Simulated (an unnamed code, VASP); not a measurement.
## TiC: VASP beside the unnamed code

```
CELL_PARAMETERS angstrom
0.00000 2.13047 2.13047
2.13047 0.00000 2.13047
2.13047 2.13047 0.00000
ATOMIC_POSITIONS crystal
Ti 0.00000 0.00000 0.00000
C 0.50000 0.50000 0.50000
```

Alike in both runs: functional LDA; k mesh 13 × 13 × 13; occupations fermi-dirac, width 0.1 eV; no spin polarisation.

The unnamed code relaxed the structure, and its values are those at the end. VASP's run is a single point on that final structure, the one shown.

```csv
,VASP,unnamed code
version,VASP 6.6.1,unnamed code
potentials or method,"VASP PAW LDA potentials, release 64 (Ti_sv, C), cutoff 520 eV",PAW plane waves
valence electrons in the cell,16,16
```

```csv
,VASP,unnamed code,unnamed code less VASP
gap on the k mesh at the Fermi level (eV),none,none,-
pressure (GPa),0.7,0.0,-0.71
```

LDA's correlation is that of Perdew and Zunger in VASP and of Perdew and Wang (1992) in the unnamed code. A gap of «none» marks a metal or a gap that the smearing closes.

Cost of the runs:

|  | VASP | unnamed code |
| --- | --- | --- |
| wall time | not given | 6.5 s |
| run on | 1 core | 2 threads |
| processor | Intel Xeon 6975P-C (Granite Rapids) | Arm Neoverse V1 |
| launch command | `mpirun -np 1 vasp_std > vasp.out` | `dft run input.yaml --threads 2 --pin off --max-ram 5632MiB --backend cpu --events-out ev --progress --plain --runs-dir out` |

Each time is that of a single run on a shared host, so it is rough. The unnamed code's time covers its whole relaxation, of 7 steps. The unnamed code was a development build.
